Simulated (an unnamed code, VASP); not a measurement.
**NiO2: VASP beside the unnamed code**

```
Ni O
1.0
     1.38688    0.80071    5.10745
    -1.38688    0.80071    5.10745
     0.00000   -1.60143    5.10745
Ni O
1 2
Direct
  0.00000 0.00000 0.00000
  0.60528 0.60528 0.60528
  0.39472 0.39472 0.39472
```

Alike in both runs: functional r2SCAN; k mesh 12 × 12 × 12; occupations gaussian, width 0.02 eV; no spin polarisation.

The unnamed code relaxed the structure, and its values are those at the end. VASP's run is a single point on that final structure, the one shown.

|  | VASP | unnamed code |
| --- | --- | --- |
| version | VASP 6.6.1 | unnamed code |
| potentials or method | VASP PAW PBE potentials, release 64 (Ni_sv_GW, O) | scalar-relativistic, plane waves, PAW |
| plane-wave cutoff (eV) | 770 | 500 |
| valence electrons in the cell | 30 | 30 |

The unnamed code gave:

| Quantity | Value |
| --- | --- |
| gap on the k mesh at the Fermi level (eV) | 1.62 |
| least direct gap on the mesh (eV) | 1.84 |
| pressure (GPa) | 0.0 |
| rms of the force components (eV/Å) | 0.001 |

Problem. What did VASP give for the same quantities?

Solution. gap on the k mesh at the Fermi level (eV): 1.60; least direct gap on the mesh (eV): 1.82; pressure (GPa): 0.6; rms of the force components (eV/Å): 0.028.

VASP's potentials were made for PBE, not for r2SCAN.

How long it took:

|  | VASP | unnamed code |
| --- | --- | --- |
| wall time | not given | 9.4 min |
| run on | 1 core | 1 thread |
| processor | Intel Xeon Platinum 8259CL (Skylake/Cascade Lake) | Intel Xeon Platinum 8259CL (Skylake/Cascade Lake) |
| launch command | `mpirun -np 1 vasp_std > vasp.out` | `dft run input.yaml --threads 1 --pin off --max-ram 2560MiB --backend cpu --events-out ev --progress --plain --runs-dir out` |

Each time is that of a single run on a host shared with other jobs, which can slow it. The unnamed code's time covers its whole relaxation, of 20 steps. The unnamed code was a development build.
